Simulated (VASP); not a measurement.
A run of VASP 6.6.1:

The input INCAR:

```
ALGO     = Normal         # electronic algorithm
EDIFF    = 1E-6           # SCF threshold, eV
ENCUT    = 520            # plane-wave cutoff, eV
GGA      = PE             # functional
ISIF     = 2              # what is computed and relaxed
ISMEAR   = 0              # smearing method
IVDW     = 12             # dispersion correction
LASPH    = T              # aspherical terms in the spheres
LCHARG   = F              # write CHGCAR
LREAL    = Auto         
LWAVE    = F              # write WAVECAR
NBANDS   = 46             # bands
NELECT   = 64.0         
NELM     = 80             # most SCF steps
PREC     = Accurate       # precision mode
SIGMA    = 0.05           # smearing width, eV
```

The input KPOINTS:

```
k-points
0
Gamma
  3 3 3
```

The input POSCAR:

```
HC16
1.0
    0.0000000000      3.5700000000      3.5700000000
    3.5700000000      0.0000000000      3.5700000000
    3.5700000000      3.5700000000      0.0000000000
C H
16 1
Direct
    0.0010204482     -0.0000299720     -0.0073266106
    0.1372792717      0.1156823529      0.1187081232
    0.0031385154      0.0010273109      0.4930763305
    0.1258077031      0.1254446779      0.6191057423
    0.0312694678      0.4938806723     -0.0179781513
    0.1182347339      0.6273120448      0.1248053221
   -0.0027501401      0.4992641457      0.4982053221
    0.1274175070      0.6269931373      0.6160323529
    0.5070668067      0.0009827731     -0.0117553221
    0.6243422969      0.1243305322      0.1203260504
    0.4998103641      0.0010635854      0.4938042017
    0.6285823529      0.1251641457      0.6147232493
    0.4877172269      0.5022740896     -0.0057130252
    0.5945904762      0.6379420168      0.1314324930
    0.4990815126      0.5006969188      0.4966114846
    0.6225383754      0.6279350140      0.6198633053
    0.8114144258      0.4188208683      1.0498393557
```

Potentials or basis: VASP PAW PBE potentials, release 64 (C, H).

Run with:

```bash
$ cat potpaw_PBE.64/C/POTCAR potpaw_PBE.64/H/POTCAR > POTCAR
$ mpirun -np 1 vasp_std > vasp.out
```

Hardware: 1 thread of Intel(R) Xeon(R) 6975P-C (Granite Rapids) (shared host).

Task: Estimate the wall time of this run.

Result: Run time: 83 s on 1 thread of Intel(R) Xeon(R) 6975P-C (Granite Rapids), on a shared host, peak memory 0.25 GiB. Counts: scf iterations 14, k points 14.
